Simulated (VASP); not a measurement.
# CdSe (F-43m) in VASP: a series of runs

The runs below take CdSe through G0W0 quasiparticle levels, with PBE, r2SCAN.

Everything below comes from runs of VASP 6.6.1. Logs are shortened: lines on timing, memory, paths and dates and some standing lists are left out, and cuts for length are marked.

## 1. The cell of the first run

The structure is cubic, space group F-43m (No. 216). The conventional cell has a = 6.136 Å, b = 6.136 Å, c = 6.136 Å, α = 90.00°, β = 90.00°, γ = 90.00°. Cd (site symmetry -43m) has 4 Se at 2.66 Å within 3.5 Å. Within 3.5 Å of Se (site symmetry -43m) lie 4 Cd at 2.66 Å.

## 2. G0W0 quasiparticle levels, PBE

The input, POSCAR:

```
CdSe
1.0
    0.0000000000      3.0677809647      3.0677809647
    3.0677809647      0.0000000000      3.0677809647
    3.0677809647      3.0677809647      0.0000000000
Cd Se
1 1
Direct
    0.0000000000      0.0000000000      0.0000000000
    0.2500000000      0.2500000000      0.2500000000
```

The input, INCAR.step1:

```
  PREC = Accurate
  ENCUT = 500
  EDIFF = 1E-8
  ISMEAR = 0
  SIGMA = 0.01
  LREAL = F
  LASPH = T
  NELM = 100
  ALGO = Normal
  LWAVE = T
  LCHARG = F
  GGA = PE
```

The input, INCAR.step2:

```
  PREC = Accurate
  ENCUT = 500
  EDIFF = 1E-8
  ISMEAR = 0
  SIGMA = 0.01
  LREAL = F
  LASPH = T
  NELM = 1
  ALGO = Exact
  LWAVE = T
  LCHARG = F
  GGA = PE
  NBANDS = 85
  LOPTICS = T
  ISTART = 1
```

The input, INCAR.step3:

```
  PREC = Accurate
  ENCUT = 500
  EDIFF = 1E-8
  ISMEAR = 0
  SIGMA = 0.01
  LREAL = F
  LASPH = T
  ALGO = EVGW0
  LWAVE = F
  LCHARG = F
  GGA = PE
  NELMGW = 1
  NBANDS = 85
  ENCUTGW = 150.0
  NOMEGA = 96
  PRECFOCK = Fast
  ISTART = 1
  NBANDSGW = 17
  OMEGAMAX = 20
```

The input, KPOINTS:

```
Automatic mesh
0
Gamma
  4 4 4
```

Potentials or basis: VASP PAW PBE potentials, release 64 (Cd_GW, Se_GW).

On the command line:

```
cat potpaw_PBE.64/Cd_GW/POTCAR potpaw_PBE.64/Se_GW/POTCAR > POTCAR
cp INCAR.step1 INCAR
mpirun -np 1 vasp_std > vasp.out
cp INCAR.step2 INCAR
mpirun -np 1 vasp_std > vasp.out
cp INCAR.step3 INCAR
mpirun -np 1 vasp_std > vasp.out
```

OUTCAR:

```text
PREC = Accurate
   ENCUT = 500
   EDIFF = 1E-8
   ISMEAR = 0
   LREAL = F
   LASPH = T
   GGA = PE
   NELMGW = 1
   ENCUTGW = 150.0
   PRECFOCK = Fast
   ISTART = 1

 ion  position               nearest neighbor table
   1  0.000  0.000  0.000-   2 2.66   2 2.66   2 2.66   2 2.66
   2  0.250  0.250  0.250-   1 2.66   1 2.66   1 2.66   1 2.66

  LATTYP: Found a face centered cubic cell.
 ALAT       =     6.1355619294

  Lattice vectors:

 A1 = (   0.0000000000,   3.0677809647,   3.0677809647)
 A2 = (   3.0677809647,   0.0000000000,   3.0677809647)
 A3 = (   3.0677809647,   3.0677809647,   0.0000000000)

Analysis of symmetry for initial positions (statically):
=====================================================================
 Subroutine PRICEL returns:
 Original cell was already a primitive cell.

 Routine SETGRP: Setting up the symmetry group for a
 face centered cubic supercell.

 Subroutine GETGRP returns: Found 24 space group operations
 (whereof 24 operations were pure point group operations)
 out of a pool of 48 trial point group operations.

The static configuration has the point symmetry T_d .

Analysis of symmetry for dynamics (positions and initial velocities):
=====================================================================
 Subroutine PRICEL returns:
 Original cell was already a primitive cell.

 Routine SETGRP: Setting up the symmetry group for a
 face centered cubic supercell.

 Subroutine GETGRP returns: Found 24 space group operations
 (whereof 24 operations were pure point group operations)
 out of a pool of 48 trial point group operations.

The dynamic configuration has the point symmetry T_d .

 Subroutine INISYM returns: Found 24 space group operations
 (whereof 24 operations are pure point group operations),
 and found     1 'primitive' translations

----------------------------------------------------------------------------------------

                                     Primitive cell

  volume of cell :      57.7435

  direct lattice vectors                    reciprocal lattice vectors
[... 43 lines left out ...]
            Coordinates               Weight
  0.000000  0.000000  0.000000      1.000000
  0.250000  0.000000  0.000000      8.000000
  0.500000  0.000000  0.000000      4.000000
  0.250000  0.250000  0.000000      6.000000
  0.500000  0.250000  0.000000     24.000000
 -0.250000  0.250000  0.000000     12.000000
  0.500000  0.500000  0.000000      3.000000
 -0.250000  0.500000  0.250000      6.000000
   k-points           NKPTS =      8   k-points in BZ     NKDIM =     64   number of bands    NBANDS=     85
   number of dos      NEDOS =    301   number of ions     NIONS =      2
   total plane-waves  NPLWV =  32768
   dimension x,y,z NGX =    32 NGY =   32 NGZ =   32
   dimension x,y,z NGXF=    64 NGYF=   64 NGZF=   64
   ions per type =               1   1
   NGX,Y,Z   is equivalent  to a cutoff of  12.26, 12.26, 12.26 a.u.
   NGXF,Y,Z  is equivalent  to a cutoff of  24.52, 24.52, 24.52 a.u.
 SYSTEM =  unknown system
   PREC   = accura    normal or accurate (medium, high low for compatibility)
   ISTART =      1    job   : 0-new  1-cont  2-samecut
   ICHARG =      0    charge: 1-file 2-atom 10-const
   ISPIN  =      1    spin polarized calculation?
   LNONCOLLINEAR =      F non collinear calculations
   LSORBIT =      F    spin-orbit coupling
   LASPH  =      T    aspherical Exc in radial PAW
   ENCUT  =  500.0 eV  36.75 Ry    6.06 a.u.   7.91  7.91  7.91*2*pi/ulx,y,z
   NELM   =     60;   NELMIN=  2; NELMDL=  0     # of ELM steps
   EDIFF  = 0.1E-07   stopping-criterion for ELM
   LREAL  =      F    real-space projection
   EDIFFG = 0.1E-06   stopping-criterion for IOM
   NSW    =      0    number of steps for IOM
   IBRION =     -1    ionic relax: 0-MD 1-quasi-New 2-CG
   NFREE  =      0    steps in history (QN), initial steepest desc. (CG)
   ISIF   =      0    stress and relaxation
   ISYM   =      3    0-nonsym 1-usesym 2-fastsym
   POTIM  = 0.5000    time-step for ionic-motion
   TEBEG  =    0.0;   TEEND  =   0.0 temperature during run
   PSTRESS=    0.0 pullay stress
   NELECT =      18.0000    total number of electrons
   NUPDOWN=      -1.0000    fix difference up-down
   EMIN   =  10.00;   EMAX   =-10.00  energy-range for DOS
   EFERMI =   0.00;   METHOD = LEGACY
   ISMEAR =     0;   SIGMA  =   0.01  broadening in eV -4-tet -1-fermi 0-gaus
   EFERMI_NEDOS =   21; number of points for ismear=-14 and -15
   IALGO  =     38    algorithm
   IMIX   =      4    mixing-type and parameters
     AMIX     =   0.40;   BMIX     =  1.00
     AMIX_MAG =   1.60;   BMIX_MAG =  1.00
  volume/ion in A,a.u.               =      28.87       194.84
  Fermi-wavevector in a.u.,A,eV,Ry     =   1.110021  2.097636 16.764382  1.232147
  Thomas-Fermi vector in A             =   2.246568
   LORBIT       =      0    0 simple, 1 ext, 2 COOP (PROOUT), +10 PAW based schemes
   GGA     = PE    functional components
   LHFCALC =     T    Hartree Fock is set to
   PRECFOCK=fast      Normal, Fast or Accurate (Low or Medium for compatibility)
   ENCUT4O =  -1.0   cutoff for four orbital integrals eV
   NKREDX  =     1    reduce k-point grid by
   NKREDY  =     1    reduce k-point grid by
   NKREDZ  =     1    reduce k-point grid by
   AEXX    =    1.0000 exact exchange contribution
   HFSCREEN=    0.0000 screening length (either q_TF or 0.3 A-1)
   HFSCREENC=   0.0000 screening length for correlation (either q_TF or 0.3 A-1)
   ENCUTFOCK=  -1.0 apply spherical cutoff to Coloumb kernel
   IVDW    =     0    specifies the selected vdW correction
   LEPSILON=     F    determine dielectric tensor
   LRPA    =     F    only Hartree local field effects (RPA)
   LRPAFORCE           =     F    calculate RPA forces
   ENCUTGW             = 150.0    cutoff for response function in eV
   ENCUTGWSOFT         = 120.0    soft cutoff for Coulomb kernel in GW response function in eV
   ENCUTLF             =  -1.0    cutoff for local field effects
   NELMGW              =     1    number of iterations in solving QP/BSE equation
   NELMHF              =     1    number of iterations in the inner HF iteration
   NKREDLFX            =     1    NKREDLFY  =   1   NKREDLFZ  =   1
 non-spin polarized calculation
 Gauss-broadening in eV      SIGMA  =   0.01
  energy-cutoff  :      500.00
  volume of cell :       57.74
 maximum number of plane-waves:      1476
  NGX = 18; NGY = 18; NGZ = 18
   NGX = 15   NGY = 15   NGZ = 15
 maximum number of plane-waves:       259
 NGX is ok and might be reduce to    18

 QP shifts <psi_nk| G(iteration)W_0 |psi_nk>: iteration 1
 for sc-GW calculations column KS-energies equals QP-energies in previous step
 and V_xc(KS)=  KS-energies - (<T + V_ion + V_H > + <T+V_H+V_ion>^1  + <V_x>^1)

 k-point   1 :       0.0000    0.0000    0.0000
  band No.  KS-energies  QP-energies   sigma(KS)   V_xc(KS)     V^pw_x(r,r')   Z            occupation Imag(sigma)

      1     -10.5366     -10.7048     -12.6671     -12.3869     -19.6809       0.6000       2.0000       1.0314
      2      -5.9722      -7.2118     -17.0908     -15.1945     -22.9420       0.6537       2.0000       0.9939
      3      -5.9722      -7.2118     -17.0908     -15.1945     -22.9420       0.6537       2.0000       0.9939
      4      -5.9722      -7.2118     -17.0908     -15.1945     -22.9420       0.6537       2.0000       0.9939
      5      -5.6280      -6.9409     -17.4890     -15.4962     -23.2397       0.6588       2.0000       0.9894
      6      -5.6280      -6.9409     -17.4890     -15.4962     -23.2397       0.6588       2.0000       0.9894
[... 143 lines left out ...]
      3      -5.7956      -7.0734     -17.3476     -15.4084     -23.1889       0.6589       2.0000       1.0147
      4      -5.6592      -6.9612     -17.4654     -15.4911     -23.2544       0.6595       2.0000       1.0068
      5      -5.6228      -6.9269     -17.4480     -15.4697     -23.2094       0.6592       2.0000       0.9920
      6      -5.1740      -6.3859     -17.4203     -15.5957     -23.1371       0.6642       2.0000       0.9907
[... 9 lines left out ...]
     16      14.7359      15.1204      -8.9816      -9.5133      -3.7165       0.7232       0.0000      -0.4542
     17      14.8726      15.2891      -9.7656     -10.3416      -4.4629       0.7232       0.0000      -0.5215
```

OUTCAR.step2:

```text
PREC = Accurate
   ENCUT = 500
   EDIFF = 1E-8
   ISMEAR = 0
   LREAL = F
[... 728 lines left out ...]
     0.00000    42.21077    42.21077    42.21077     0.00000     0.00000    -0.00000
     0.93056   -12.44822   -12.44822   -12.44822     0.00000     0.00000    -0.00000
     1.86112     7.87919     7.87919     7.87919     0.00000     0.00000    -0.00000
     2.79168    -2.75633    -2.75633    -2.75633     0.00000     0.00000    -0.00000
     3.72224     5.16457     5.16457     5.16457     0.00000     0.00000    -0.00000
     4.65280     8.21414     8.21414     8.21414     0.00000     0.00000    -0.00000
[... 92 lines left out ...]
    91.19491     0.92598     0.92598     0.92598    -0.00000    -0.00000     0.00000
    92.12547     0.92786     0.92786     0.92786    -0.00000    -0.00000     0.00000
```

Wall time 2 min (1 thread of Intel Xeon 6975P-C (Granite Rapids), shared host); peak memory 0.62 GiB.

Results:

| Quantity | Value |
| --- | --- |
| Quasiparticle gap | 1.17 eV |
| Least direct quasiparticle gap | 1.17 eV |
| Band gap of the starting levels on the mesh | 0.53 eV |
| Least direct gap of the starting levels on the mesh | 0.53 eV |

Caveat: the k points lie up to 0.44 Å⁻¹ apart; bands, screening cutoff and mesh are small and nothing is extrapolated, so the quasiparticle values aren't converged; the structure was generated, so it needn't be the stable form of CdSe.

[end of part 1 of 2]
